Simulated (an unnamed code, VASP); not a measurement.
Two plane-wave programs on ZnSe

```
Zn Se
1.0
     3.32515    0.00000    0.00000
     0.00000    3.32515    0.00000
     0.00000    0.00000    3.32515
Zn Se
1 1
Cartesian
  0.0000 0.0000 0.0000
  1.6626 1.6626 1.6626
```

Alike in both runs: task single point; functional r2SCAN; k mesh 6 × 6 × 6; no spin polarisation.

|  | VASP | unnamed code |
| --- | --- | --- |
| version | VASP 6.6.1 | unnamed code |
| potentials or method | VASP PAW PBE potentials, release 64 (Zn, Se) | plane waves |
| plane-wave cutoff (eV) | 550 | 500 |
| occupations | methfessel-paxton of order 1, width 0.001 eV | cold, width 0.001 eV |
| valence electrons in the cell | 18 | 28 |

```tsv
	VASP	unnamed code	unnamed code less VASP
pressure (GPa)	0.6	-0.4	-0.93
```

VASP's potentials were made for PBE, not for r2SCAN. VASP's potentials hold 18 valence electrons a cell and the unnamed code's 28, so a difference there can come from the potentials and not from the codes.

Time and hardware:

- unnamed code: 4.3 s of wall time on 4 threads (processor not recorded), started by `dft run input.yaml --threads 4 --pin off --max-ram 3686MiB --backend cpu --events-out ev --progress --plain --runs-dir out`.

Each time is that of a single run on a host shared with other jobs, which can slow it. A time includes anything else that the run computed. The unnamed code was a development build.
